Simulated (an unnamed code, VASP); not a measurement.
## C in VASP and in the unnamed code

INCAR

```
  ALGO = Normal
  DIPOL = 0.5 0.5 0.372
  EDIFF = 1E-6
  ENCUT = 520
  GGA = PE
  GGA_COMPAT = F
  IDIPOL = 3
  ISIF = 2
  ISMEAR = 0
  IVDW = 12
  LASPH = T
  LCHARG = F
  LDIPOL = T
  LREAL = Auto
  LWAVE = F
  NBANDS = 86
  NELM = 120
  NELMDL = -8
  PREC = Accurate
  SIGMA = 0.05
```

The input KPOINTS:

```
k-points
0
Gamma
  2 2 1
```

POSCAR

```
C
1.0
    9.8601980332      0.0000000000      0.0000000000
   -4.9300990166      8.5391819831      0.0000000000
    0.0000000000      0.0000000000     21.4803100064
C
32
Direct
    0.4166666667      0.3333333333      0.3724341035
    0.4166873501      0.5833361753      0.3721631160
    0.4167139340      0.8333641206      0.3721037658
    0.4166755902      0.0833556313      0.3724591677
    0.6667024704      0.3333450360      0.3724019323
    0.6666828663      0.5833343120      0.3719400939
    0.6668004286      0.8334118028      0.3711423628
    0.6667657353      0.0833633188      0.3717274991
    0.9167194028      0.3332952622      0.3721498525
    0.9166957521      0.5833443468      0.3724139533
    0.9166576328      0.8334151256      0.3716706368
    0.9167346256      0.0833617591      0.3711971145
    0.1666298580      0.3332596136      0.3721882993
    0.1666796396      0.5833132124      0.3725019522
    0.1666678148      0.8333686548      0.3724885465
    0.1666205295      0.0833877916      0.3721662525
    0.3332970546      0.1666687974      0.3724732232
    0.3333059531      0.4166394073      0.3723528203
    0.3333562678      0.6666786479      0.3722933363
    0.3333574688      0.9166931239      0.3724331823
    0.5833745593      0.1666663843      0.3722831849
    0.5833387595      0.4166587391      0.3723530514
    0.5833747402      0.6667233883      0.3716512745
    0.5834016708      0.9167033670      0.3715250137
    0.8334647186      0.1666412134      0.3715406001
    0.8333855507      0.4166523473      0.3723919763
    0.8333750503      0.6667169499      0.3719921398
    0.8334089511      0.9167817551      0.3710584558
    0.0832619241      0.1666489120      0.3717698088
    0.0833656463      0.4166416053      0.3723168019
    0.0833625595      0.6666781696      0.3725239988
    0.0833376976      0.9167284015      0.3721667378
```

Input for the unnamed code:

```yaml
crystal:
  lattice:
    - [9.8601980332, 0.0, 0.0]
    - [-4.9300990166, 8.5391819831, 0.0]
    - [0.0, 0.0, 21.4803100064]
  atoms:
    - { symbol: C, position: [0.4166666667, 0.3333333333, 0.3724341035] }
    - { symbol: C, position: [0.4166873501, 0.5833361753, 0.372163116] }
    - { symbol: C, position: [0.416713934, 0.8333641206, 0.3721037658] }
    - { symbol: C, position: [0.4166755902, 0.0833556313, 0.3724591677] }
    - { symbol: C, position: [0.6667024704, 0.333345036, 0.3724019323] }
    - { symbol: C, position: [0.6666828663, 0.583334312, 0.3719400939] }
    - { symbol: C, position: [0.6668004286, 0.8334118028, 0.3711423628] }
    - { symbol: C, position: [0.6667657353, 0.0833633188, 0.3717274991] }
    - { symbol: C, position: [0.9167194028, 0.3332952622, 0.3721498525] }
    - { symbol: C, position: [0.9166957521, 0.5833443468, 0.3724139533] }
    - { symbol: C, position: [0.9166576328, 0.8334151256, 0.3716706368] }
    - { symbol: C, position: [0.9167346256, 0.0833617591, 0.3711971145] }
    - { symbol: C, position: [0.166629858, 0.3332596136, 0.3721882993] }
    - { symbol: C, position: [0.1666796396, 0.5833132124, 0.3725019522] }
    - { symbol: C, position: [0.1666678148, 0.8333686548, 0.3724885465] }
    - { symbol: C, position: [0.1666205295, 0.0833877916, 0.3721662525] }
    - { symbol: C, position: [0.3332970546, 0.1666687974, 0.3724732232] }
    - { symbol: C, position: [0.3333059531, 0.4166394073, 0.3723528203] }
    - { symbol: C, position: [0.3333562678, 0.6666786479, 0.3722933363] }
    - { symbol: C, position: [0.3333574688, 0.9166931239, 0.3724331823] }
    - { symbol: C, position: [0.5833745593, 0.1666663843, 0.3722831849] }
    - { symbol: C, position: [0.5833387595, 0.4166587391, 0.3723530514] }
    - { symbol: C, position: [0.5833747402, 0.6667233883, 0.3716512745] }
    - { symbol: C, position: [0.5834016708, 0.916703367, 0.3715250137] }
    - { symbol: C, position: [0.8334647186, 0.1666412134, 0.3715406001] }
    - { symbol: C, position: [0.8333855507, 0.4166523473, 0.3723919763] }
    - { symbol: C, position: [0.8333750503, 0.6667169499, 0.3719921398] }
    - { symbol: C, position: [0.8334089511, 0.9167817551, 0.3710584558] }
    - { symbol: C, position: [0.0832619241, 0.166648912, 0.3717698088] }
    - { symbol: C, position: [0.0833656463, 0.4166416053, 0.3723168019] }
    - { symbol: C, position: [0.0833625595, 0.6666781696, 0.3725239988] }
    - { symbol: C, position: [0.0833376976, 0.9167284015, 0.3721667378] }
basis:
  ecutwfc: 420
kpoints:
  mp_grid: { grid: [2, 2, 1] }
hamiltonian:
  xc: pbe
  dispersion: d3bj
scf:
  occupations: { method: gaussian, width: 0.05 }
output:
  forces: true
  eigenvalues: true
  write_density: true
  volumetric_format: npy
efield:
  axis: 3
  dipole_correction: true
  ramp_width: 0.04
```

Alike in both runs: task single point; functional PBE; dispersion D3(BJ); k mesh 2 × 2 × 1; occupations gaussian, width 0.05 eV; no spin polarisation.

|  | VASP | unnamed code |
| --- | --- | --- |
| version | VASP 6.6.1 | unnamed code |
| potentials or method | VASP PAW PBE potentials, release 64 (C) | scalar-relativistic, plane waves, PAW |
| plane-wave cutoff (eV) | 520 | 420 |
| valence electrons in the cell | 128 | 128 |

```tsv
	VASP	unnamed code	unnamed code less VASP
gap on the k mesh at the Fermi level (eV)	1.97	1.97	+0.001
least direct gap on the mesh (eV)	1.97	1.97	+0.001
rms of the force components (eV/Å)	0.013	0.013	+0.0002
```

Atom by atom the forces differ by 0.001 eV/Å (rms over components).

Run times:

- unnamed code: 5.1 s of wall time on 4 threads of an AMD EPYC 9R45 (Zen 5), started by `dft run input.yaml --threads 4 --pin off --max-ram 10240MiB --backend cpu --events-out ev --progress --plain --runs-dir out`.

Each time is that of a single run on a shared host, so it is rough. A run may also have computed things that aren't shown. The unnamed code was a development build. These times show the scale of the cost.
